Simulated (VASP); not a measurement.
Set up this calculation in VASP 6.6.1, as the native input.

```
Task                   : single point
Functional             : PBE
Potentials or basis    : VASP PAW PBE potentials, release 64 (Ba_sv, Cd, Cl)
Cutoff                 : 500 eV
k mesh                 : 3 × 3 × 3
Occupations            : gaussian, width 0.15 eV
Spin                   : no spin polarisation
Dipole correction      : no
Further INCAR settings : ALGO = Normal; EDIFF = 1e-06; NBANDS = 34
```

The structure of BaCdCl4 lies in POSCAR:

```
BaCdCl4
1.0
    0.0000000000      4.3396747121      4.3396747121
    4.3396747121      0.0000000000      4.3396747121
    4.3396747121      4.3396747121      0.0000000000
Ba Cd Cl
1 1 4
Direct
    0.7500000000      0.7500000000      0.7500000000
    0.0000000000      0.0000000000      0.0000000000
    0.8760891393      0.3746369536      0.3746369536
    0.3746369536      0.3746369536      0.3746369536
    0.3746369536      0.8760891393      0.3746369536
    0.3746369536      0.3746369536      0.8760891393
```

The cell was generated, and may not be a known phase.

The input as run:

INCAR

```
SYSTEM = BaCdCl4
ALGO = Normal ; EDIFF = 1E-6
ENCUT = 500 ; GGA = PE
GGA_COMPAT = .FALSE. ; ISIF = 2
ISMEAR = 0 ; LASPH = .TRUE.
LCHARG = .FALSE. ; LREAL = .FALSE.
LWAVE = .FALSE. ; NBANDS = 34
NELM = 120 ; PREC = Accurate
SIGMA = 0.15
```

KPOINTS

```
k-points
0
G
  3 3 3
  0 0 0
```

Potentials or basis: VASP PAW PBE potentials, release 64 (Ba_sv, Cd, Cl).

The run is started by

```console
$ cat potpaw_PBE.64/Ba_sv/POTCAR potpaw_PBE.64/Cd/POTCAR potpaw_PBE.64/Cl/POTCAR > POTCAR
$ mpirun -np 1 vasp_std > vasp.out
```

Results of the run:

```
Pressure               : 0.6 GPa
Largest force          : 0.037 eV/Å
Band gap on the k mesh : zero (bands 25 and 26 overlap by 0.20 eV)
```

Caveat: the k points lie up to 0.42 Å⁻¹ apart; semilocal functionals underestimate gaps, and a narrow one can read as zero; spin-orbit coupling is left out, which moves the levels of the heavy elements.

Run time: 56 s on 1 thread of Intel(R) Xeon(R) Processor (Emerald Rapids), with other jobs on the host, peak memory 0.32 GiB.
